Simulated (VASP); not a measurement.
**InReSb2Te: single point with PBE**

Crystal: InReSb2Te.

```
In Re Sb Te
1.0
     3.82156    0.00000    0.00000
    -1.91078    3.30957    0.00000
     0.00000    0.00000    9.80869
In Re Sb Te
1 1 2 1
Direct
  0.00000 0.00000 0.01026
  0.33333 0.66667 0.39391
  0.33333 0.66667 0.81744
  0.66667 0.33333 0.22751
  0.66667 0.33333 0.55089
```

The cell was generated, and may not be a known phase.

```
Program             : VASP 6.6.1
Task                : single point
Functional          : PBE
Potentials or basis : VASP PAW PBE potentials, release 64 (In_d, Re, Sb, Te)
Cutoff              : 600 eV
k mesh              : 6 × 6 × 2
Occupations         : gaussian, width 0.1 eV
Spin                : no spin polarisation
```

- Pressure: 3.8 GPa
- Largest force: 0.227 eV/Å
- Band gap on the k mesh: zero (bands 18 and 19 overlap by 2.23 eV)

Forces on the atoms (eV/Å):
```
In   0.000  0.000 -0.158
Re   0.000  0.000 -0.066
Sb   0.000  0.000 -0.035
Sb   0.000  0.000  0.227
Te   0.000  0.000  0.032
```

Stress tensor (GPa, compression positive):
```
1.00 0.00 0.00
0.00 1.00 0.00
0.00 0.00 9.48
```

Levels at points of the mesh, in eV from the Fermi level:
```
           k point  band 14  band 15  band 16  band 17  band 18  band 19  band 20  band 21  band 22  band 23
(0.00, 0.00, 0.00)    -1.87    -0.80     1.09     1.49     1.49     2.28     2.28     2.83     2.83     2.87
(0.50, 0.00, 0.00)    -2.67    -1.73    -1.73    -1.07    -0.25     0.08     0.61     0.67     1.94     2.55
(0.00, 0.00, 0.50)    -1.87    -1.87     0.16     1.57     1.57     2.06     2.06     2.98     2.98     4.05
(0.50, 0.00, 0.50)    -2.34    -1.61    -1.51    -1.27    -0.20     0.05     0.17     0.80     2.32     3.33
```

It took 2.2 min on 1 thread of Intel Xeon 8481C, with other jobs on the host, peak memory 0.31 GiB.

Caveat: the stress differs along the axes, from 1 to 9 GPa; spin-orbit coupling is left out, which moves the levels of the heavy elements.
